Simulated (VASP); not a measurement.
# C (R-3m) in VASP: a series of runs

C is run at these levels: PBE; tasks: single point.

All numbers are computed with VASP 6.6.1; they aren't measurements. Logs are shortened: lines on timing, memory, paths and dates and some standing lists are left out, and cuts for length are marked.

## Step 1: The cell of the first run

It takes space group R-3m (No. 166, trigonal). The conventional cell has a = 2.560 Å, b = 2.560 Å, c = 5.993 Å, α = 90.00°, β = 90.00°, γ = 120.00°. Within 2.0 Å of C (site symmetry 3m) lie 4 C at 1.50 to 1.56 Å.

## Step 2: Single point, PBE (equal xy, yz and zx shear strains of -3 %)

INCAR reads:

```
  PREC = Accurate
  ENCUT = 520
  EDIFF = 1E-6
  ISMEAR = -1
  SIGMA = 0.08
  LREAL = F
  LASPH = T
  NELM = 100
  ALGO = Normal
  ISIF = 2
  LWAVE = F
  LCHARG = F
  GGA = PE
  NBANDS = 11
```

KPOINTS reads:

```
regular mesh
0
Gamma
  20 20 20
```

POSCAR reads:

```
C
1.0
   -0.0535020000      1.7566490000      1.7566490000
    1.7566490000     -0.0535020000      1.7566490000
    1.7566490000      1.7566490000     -0.0535020000
C
2
Direct
    0.5000000000      0.5000000000      0.5000000000
    0.7500000000      0.7500000000      0.7500000000
```

Potentials or basis: VASP PAW PBE potentials, release 64 (C).

The run is started by

```console
> cat potpaw_PBE.64/C/POTCAR > POTCAR
> mpirun -np 1 vasp_std > vasp.out
```

OUTCAR:

```text
PREC = Accurate
   ENCUT = 520
   EDIFF = 1E-6
   ISMEAR = -1
   LREAL = F
   LASPH = T
   NELM = 100
   ISIF = 2
   GGA = PE

 ion  position               nearest neighbor table
   1  0.500  0.500  0.500-   2 1.50   2 1.56   2 1.56   2 1.56
   2  0.750  0.750  0.750-   1 1.50   1 1.56   1 1.56   1 1.56

  LATTYP: Found a trigonal (rhomboedric) cell.
 ALAT       =     2.4848528895
 COS(alpha) =     0.4693254694

  Lattice vectors:

 A1 = (  -0.0535020000,   1.7566490000,   1.7566490000)
 A2 = (   1.7566490000,  -0.0535020000,   1.7566490000)
 A3 = (   1.7566490000,   1.7566490000,  -0.0535020000)

Analysis of symmetry for initial positions (statically):
=====================================================================
 Subroutine PRICEL returns:
 Original cell was already a primitive cell.

 Routine SETGRP: Setting up the symmetry group for a
 trigonal (rhombohedral) supercell.

 Subroutine GETGRP returns: Found 12 space group operations
 (whereof  6 operations were pure point group operations)
 out of a pool of 12 trial point group operations.

The static configuration has the point symmetry C_3v.
 The point group associated with its full space group is D_3d.

Analysis of symmetry for dynamics (positions and initial velocities):
=====================================================================
 Subroutine PRICEL returns:
 Original cell was already a primitive cell.

 Routine SETGRP: Setting up the symmetry group for a
 trigonal (rhombohedral) supercell.

 Subroutine GETGRP returns: Found 12 space group operations
 (whereof  6 operations were pure point group operations)
 out of a pool of 12 trial point group operations.

The dynamic configuration has the point symmetry C_3v.
 The point group associated with its full space group is D_3d.

 Subroutine INISYM returns: Found 12 space group operations
 (whereof  6 operations are pure point group operations),
 and found     1 'primitive' translations

----------------------------------------------------------------------------------------

                                     Primitive cell

  volume of cell :      11.3365

  direct lattice vectors                    reciprocal lattice vectors
    -0.053502000  1.756649000  1.756649000    -0.271948606  0.280491494  0.280491494
     1.756649000 -0.053502000  1.756649000     0.280491494 -0.271948606  0.280491494
     1.756649000  1.756649000 -0.053502000     0.280491494  0.280491494 -0.271948606

  length of vectors
[... 89 lines left out ...]
   ISYM   =      2    0-nonsym 1-usesym 2-fastsym
   POTIM  = 0.5000    time-step for ionic-motion
   TEBEG  =    0.0;   TEEND  =   0.0 temperature during run
   PSTRESS=    0.0 pullay stress
   NELECT =       8.0000    total number of electrons
   NUPDOWN=      -1.0000    fix difference up-down
   EMIN   =  10.00;   EMAX   =-10.00  energy-range for DOS
   EFERMI =   0.00;   METHOD = LEGACY
   ISMEAR =    -1;   SIGMA  =   0.08  broadening in eV -4-tet -1-fermi 0-gaus
   EFERMI_NEDOS =   21; number of points for ismear=-14 and -15
   IALGO  =     38    algorithm
   IMIX   =      4    mixing-type and parameters
     AMIX     =   0.40;   BMIX     =  1.00
     AMIX_MAG =   1.60;   BMIX_MAG =  1.00
  volume/ion in A,a.u.               =       5.67        38.25
  Fermi-wavevector in a.u.,A,eV,Ry     =   1.457510  2.754294 28.903327  2.124335
  Thomas-Fermi vector in A             =   2.574303
   LORBIT       =      0    0 simple, 1 ext, 2 COOP (PROOUT), +10 PAW based schemes
   GGA     = PE    functional components
   LHFCALC =     F    Hartree Fock is set to
   AEXX    =    0.0000 exact exchange contribution
   IVDW    =     0    specifies the selected vdW correction
   LEPSILON=     F    determine dielectric tensor
   LRPA    =     F    only Hartree local field effects (RPA)
 non-spin polarized calculation
  energy-cutoff  :      520.00
  volume of cell :       11.34
 maximum number of plane-waves:       319
   NGX =  9   NGY =  9   NGZ =  9

 number of electron       8.0000002 magnetization

 Free energy of the ion-electron system (eV)
  ---------------------------------------------------
  ext. energy  EPLUGINS =         0.00000000
  ---------------------------------------------------
  free energy    TOTEN  =       -18.12869174 eV

  energy without entropy =      -18.12869174  energy(sigma->0) =      -18.12869174

 E-fermi :  11.1933     XC(G=0): -13.2536

 val. band max:        9.7528096304   @ k =   0.0000   0.0000   0.0000
 cond. band min:      13.7744610314   @ k =   0.4000   0.4000   0.0000
 fundamental gap:      4.0216514010
 Fermi energy:        11.1932735314

 k-point     1 :       0.0000    0.0000    0.0000
  band No.  band energies     occupation
      1     -11.7559      2.00000
      2       9.6877      2.00000
      3       9.7528      2.00000
      4       9.7528      2.00000
      5      14.8729      0.00000
      6      14.8729      0.00000
      7      16.0904      0.00000
      8      23.3086      0.00000
      9      29.0841      0.00000
     10      36.3223      0.00000
     11      36.3223      0.00000
[... 309 lines left out ...]
 k-point    24 :      -0.3500    0.0500   -0.0000
  band No.  band energies     occupation
      1      -8.1767      2.00000
      2      -0.7229      2.00000
      3       6.8365      2.00000
      4       7.4829      2.00000
      5      17.8129      0.00000
      6      18.2752      0.00000
      7      19.4095      0.00000
      8      25.1529      0.00000
      9      30.6143      0.00000
     10      32.9950      0.00000
     11      34.1960      0.00000

 [... further k-points ...]

------------------------ aborting loop because EDIFF is reached ----------------------------------------

  FORCE on cell =-STRESS in cart. coord.  units (eV):
  Direction    XX          YY          ZZ          XY          YZ          ZX
  --------------------------------------------------------------------------------------
  -------------------------------------------------------------------------------------
  Total        0.2788402      0.2788402      0.2788402      1.2578877      1.2578877      1.2578877
  in kB       39.4081285     39.4081285     39.4081285    177.7756742    177.7756742    177.7756742
  external PRESSURE =      39.4081285 kB  Pullay stress =       0.0000000 kB

 VOLUME and BASIS-vectors are now :
 -----------------------------------------------------------------------------
  energy-cutoff  :      520.00
  volume of cell :       11.34
      direct lattice vectors                 reciprocal lattice vectors
    -0.053502000  1.756649000  1.756649000    -0.271948606  0.280491494  0.280491494
     1.756649000 -0.053502000  1.756649000     0.280491494 -0.271948606  0.280491494
     1.756649000  1.756649000 -0.053502000     0.280491494  0.280491494 -0.271948606

 POSITION                                       TOTAL-FORCE (eV/Angst)
 -----------------------------------------------------------------------------------
      1.72990      1.72990      1.72990        -0.171400     -0.171400     -0.171400
      2.59485      2.59485      2.59485         0.171400      0.171400      0.171400
 -----------------------------------------------------------------------------------
    total drift:                                0.000000     -0.000000      0.000000

  FREE ENERGIE OF THE ION-ELECTRON SYSTEM (eV)
  ---------------------------------------------------
  free  energy   TOTEN  =       -18.1286917439 eV

  energy  without entropy=      -18.1286917439  energy(sigma->0) =      -18.12869174
```

OSZICAR:

```text
N       E                     dE             d eps       ncg     rms          rms(c)
DAV:   1     0.115908380841E+01    0.11591E+01   -0.47687E+03 18112   0.697E+02
DAV:   2    -0.184079964143E+02   -0.19567E+02   -0.18910E+02 22320   0.128E+02
DAV:   3    -0.187772298225E+02   -0.36923E+00   -0.36832E+00 20195   0.134E+01
DAV:   4    -0.187778429603E+02   -0.61314E-03   -0.61312E-03 18411   0.671E-01
DAV:   5    -0.187778436677E+02   -0.70742E-06   -0.70726E-06 19763   0.216E-02    0.559E+00
DAV:   6    -0.182904051449E+02    0.48744E+00   -0.25709E-01 17743   0.359E+00    0.333E+00
DAV:   7    -0.181268070341E+02    0.16360E+00   -0.31497E-01 18757   0.402E+00    0.768E-01
DAV:   8    -0.181286336994E+02   -0.18267E-02   -0.89995E-03 18128   0.716E-01    0.433E-02
DAV:   9    -0.181286694239E+02   -0.35725E-04   -0.58698E-05 20884   0.626E-02    0.244E-02
DAV:  10    -0.181286914318E+02   -0.22008E-04   -0.15769E-05 18547   0.349E-02    0.460E-03
DAV:  11    -0.181286917439E+02   -0.31215E-06   -0.69600E-07 20371   0.759E-03
   1 F= -.18128692E+02 E0= -.18128692E+02  d E =-.537396E-10
```

Run time: 41 s. Hardware: 1 thread of Intel Xeon Platinum 8488C (Sapphire Rapids), shared host; peak memory 0.17 GiB.

What came out:

| Property | Result |
| --- | --- |
| Free energy | -18.1287 eV |
| Pressure | 3.9 GPa |
| Largest force | 0.297 eV/Å |
| Band gap on the k mesh | 4.02 eV (least direct gap 5.12 eV) |

Forces on the atoms (eV/Å):
```
C   -0.171 -0.171 -0.171
C    0.171  0.171  0.171
```

Stress tensor (GPa, compression positive):
```
 3.94 17.78 17.78
17.78  3.94 17.78
17.78 17.78  3.94
```

Caveat: the cell differs from its parent crystal (equal xy, yz and zx shear strains of -3 %); the cell stands under pressure.

## Step 3: Single point, PBE (equal xy, yz and zx shear strains of -1 %)

INCAR reads:

```
  ALGO = Normal
  EDIFF = 1E-6
  ENCUT = 520
  GGA = PE
  ISIF = 2
  ISMEAR = -1
  LASPH = T
  LCHARG = T
  LELF = T
  LREAL = F
  LVHAR = T
  LWAVE = F
  NBANDS = 11
  NELM = 80
  PREC = Accurate
  SIGMA = 0.08
```

KPOINTS reads:

```
k-points
0
Gamma
  20 20 20
```

POSCAR reads:

```
C
1.0
   -0.0178340000      1.7744830000      1.7744830000
    1.7744830000     -0.0178340000      1.7744830000
    1.7744830000      1.7744830000     -0.0178340000
C
2
Direct
    0.5000000000      0.5000000000      0.5000000000
    0.7500000000      0.7500000000      0.7500000000
```

Potentials or basis: VASP PAW PBE potentials, release 64 (C).

The run is started by

```console
> cat potpaw_PBE.64/C/POTCAR > POTCAR
> mpirun -np 1 vasp_std > vasp.out
```

Run time: 51 s. Hardware: 1 thread of Intel Xeon Platinum 8488C (Sapphire Rapids), shared host; peak memory 0.18 GiB.

Results (log left out):

| Property | Result |
| --- | --- |
| Free energy | -18.1791 eV |
| Pressure | 2.6 GPa |
| Largest force | 0.069 eV/Å |
| Band gap on the k mesh | 4.12 eV (least direct gap 5.44 eV) |

Forces in eV/Å, atoms in the order of the input:
```
C   -0.040 -0.040 -0.040
C    0.040  0.040  0.040
```

Stress tensor (GPa, compression positive):
```
2.60 5.77 5.77
5.77 2.60 5.77
5.77 5.77 2.60
```

Levels at points of the mesh, in eV from the valence-band top:
```csv
k point,band 1,band 2,band 3,band 4,band 5,band 6,band 7,band 8
"(0.00, 0.00, 0.00)",-21.48,0.00,0.00,0.00,5.44,5.44,5.88,13.35
"(0.50, 0.00, 0.00)",-15.77,-13.37,-2.78,-2.73,8.33,8.54,9.07,15.71
"(0.50, 0.50, 0.00)",-12.82,-12.71,-6.40,-6.19,4.56,4.96,16.78,16.81
"(0.50, 0.50, 0.50)",-15.49,-13.39,-2.94,-2.94,8.37,8.37,8.51,15.67
```

Caveat: the cell differs from its parent crystal (equal xy, yz and zx shear strains of -1 %).

## Step 4: Single point, PBE (equal xy, yz and zx shear strains of +2 %)

INCAR reads:

```
PREC = Accurate
ENCUT = 520
EDIFF = 1E-7
ISMEAR = -1
SIGMA = 0.08
LREAL = F
LASPH = T
NELM = 60
ALGO = Normal
ISIF = 2
LWAVE = F
LCHARG = T
GGA = PE
LELF = T
LVHAR = T
NBANDS = 11
```

KPOINTS reads:

```
regular mesh
0
Gamma
  20 20 20
```

POSCAR reads:

```
C
1.0
    0.0356680000      1.8012340000      1.8012340000
    1.8012340000      0.0356680000      1.8012340000
    1.8012340000      1.8012340000      0.0356680000
C
2
Direct
    0.5000000000      0.5000000000      0.5000000000
    0.7500000000      0.7500000000      0.7500000000
```

The run is started by

```console
> cat potpaw_PBE.64/C/POTCAR > POTCAR
> mpirun -np 1 vasp_std > vasp.out
```

It took 64 s on 1 thread of Intel Xeon Platinum 8488C (Sapphire Rapids), shared host; peak memory 0.18 GiB.

Results (log left out):

```yaml
Free_energy: -18.1615 eV
Pressure: 3.1 GPa
Largest_force: 0.059 eV/Å
Band_gap_on_the_k_mesh: 4.09 eV (least direct gap 4.92 eV)
```

Forces in eV/Å, atoms in the order of the input:
```
C    0.034  0.034  0.034
C   -0.034 -0.034 -0.034
```

Stress tensor (GPa, compression positive):
```
  3.06 -11.14 -11.14
-11.14   3.06 -11.14
-11.14 -11.14   3.06
```

Levels at points of the mesh, in eV from the valence-band top:
```tsv
k point	band 1	band 2	band 3	band 4	band 5	band 6	band 7	band 8	band 9
(0.00, 0.00, 0.00)	-21.50	-0.04	0.00	0.00	4.92	5.88	5.88	13.41	19.31
(0.50, 0.00, 0.00)	-15.58	-13.40	-2.94	-2.86	7.86	8.71	8.84	15.68	21.75
(0.50, 0.50, 0.00)	-12.89	-12.67	-6.50	-6.11	4.37	5.14	16.74	16.78	23.11
(0.50, 0.50, 0.50)	-16.14	-13.35	-2.54	-2.54	8.62	8.62	9.53	15.69	21.88
```

Caveat: the cell differs from its parent crystal (equal xy, yz and zx shear strains of +2 %); the cell stands under pressure. A k mesh can miss the band edges.

[end of part 1 of 2]
